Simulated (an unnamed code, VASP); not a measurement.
**Al3Ru2: VASP beside the unnamed code**

```
Al Ru
1.0
     3.07336    0.00000    0.00000
     0.00000    3.07336    0.00000
     0.85510    0.00000   14.25166
Al Ru
6 4
Direct
  0.00000 0.00000 0.00000
  0.49807 0.50000 0.30620
  0.00193 0.00000 0.19380
  0.50000 0.50000 0.50000
  0.99807 0.00000 0.80620
  0.50193 0.50000 0.69380
  0.51241 0.50000 0.10573
  0.98759 0.00000 0.39427
  0.01241 0.00000 0.60573
  0.48759 0.50000 0.89427
```

Change from the starting cell: shear of c along a, cell held, atoms relaxed: +6.0 %.

Alike in both runs: functional PBEsol; k mesh 12 × 12 × 4; occupations gaussian, width 0.1 eV; no spin polarisation.

The unnamed code relaxed the structure, and its values are those at the end. VASP's run is a single point on that final structure, the one shown.

|  | VASP | unnamed code |
| --- | --- | --- |
| version | VASP 6.6.1 | unnamed code |
| potentials or method | VASP PAW PBE potentials, release 64 (Al, Ru_pv), cutoff 520 eV | scalar-relativistic, plane waves, PAW |
| valence electrons in the cell | 74 | 82 |

```tsv
	VASP	unnamed code	unnamed code less VASP
gap on the k mesh at the Fermi level (eV)	none	none	-
pressure (GPa)	0.7	0.6	-0.16
rms of the force components (eV/Å)	0.003	0.002	-0.0010
```

VASP's potentials were made for PBE, not for PBEsol. A gap of «none» marks a metal or a gap that the smearing closes. With one functional, cell and mesh, what is left measures potentials, basis and numerics. VASP's potentials hold 74 valence electrons a cell and the unnamed code's 82, so a difference there can come from the potentials and not from the codes. The unnamed code's warnings: stress scf threshold loose.

Cost of the runs:

- unnamed code: 172 s of wall time on 1 thread of an Intel Xeon Platinum 8259CL (Skylake/Cascade Lake), started by `dft run input.yaml --threads 1 --pin off --max-ram 2560MiB --backend cpu --events-out ev --progress --plain --runs-dir out`.

Each run was timed once on a shared host, so it is rough. The unnamed code's time covers its whole relaxation, of 3 steps. The unnamed code was a development build. These times show the scale of the cost.
